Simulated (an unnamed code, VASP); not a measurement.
# Two plane-wave programs on TiO2

```
CELL_PARAMETERS angstrom
4.60480 -0.07010 0.07580
0.00709 4.57442 0.09318
-0.00134 -0.04290 2.94542
ATOMIC_POSITIONS crystal
Ti 0.02209 0.99391 0.00067
Ti 0.50532 0.48969 0.50004
O 0.30495 0.28203 0.02065
O 0.20289 0.79679 0.49652
O 0.70164 0.69163 0.99508
O 0.78597 0.20229 0.50251
```

Alike in both runs: task single point; functional PBE; k mesh 4 × 4 × 6; occupations gaussian, width 0.1 eV; no spin polarisation.

|  | VASP | unnamed code |
| --- | --- | --- |
| version | VASP 6.6.1 | unnamed code |
| potentials or method | VASP PAW PBE potentials, release 64 (Ti_sv, O) | scalar-relativistic, plane waves, PAW |
| plane-wave cutoff (eV) | 600 | 420 |
| valence electrons in the cell | 48 | 48 |

|  | VASP | unnamed code | unnamed code less VASP |
| --- | --- | --- | --- |
| gap on the k mesh at the Fermi level (eV) | 1.62 | 1.64 | +0.026 |
| least direct gap on the mesh (eV) | 1.66 | 1.69 | +0.026 |
| pressure (GPa) | 7.2 | 6.8 | -0.44 |
| traceless stress, the component that is largest in VASP (GPa) | 2.89 | 2.87 | -0.017 |
| rms of the force components (eV/Å) | 0.716 | 0.710 | -0.0063 |

Atom by atom the forces differ by 0.020 eV/Å (rms over components). The functional is the same, so the differences come from potentials, cutoffs and numerics.

Cost of the runs:

- unnamed code: 4.5 s of wall time on 2 threads of an Arm Neoverse V1, started by `dft run input.yaml --threads 2 --pin off --max-ram 5120MiB --backend cpu --events-out ev --progress --plain --runs-dir out`.

Each time is that of a single run on a shared host, so it is rough. A run may also have computed things that aren't shown. The unnamed code was a development build.
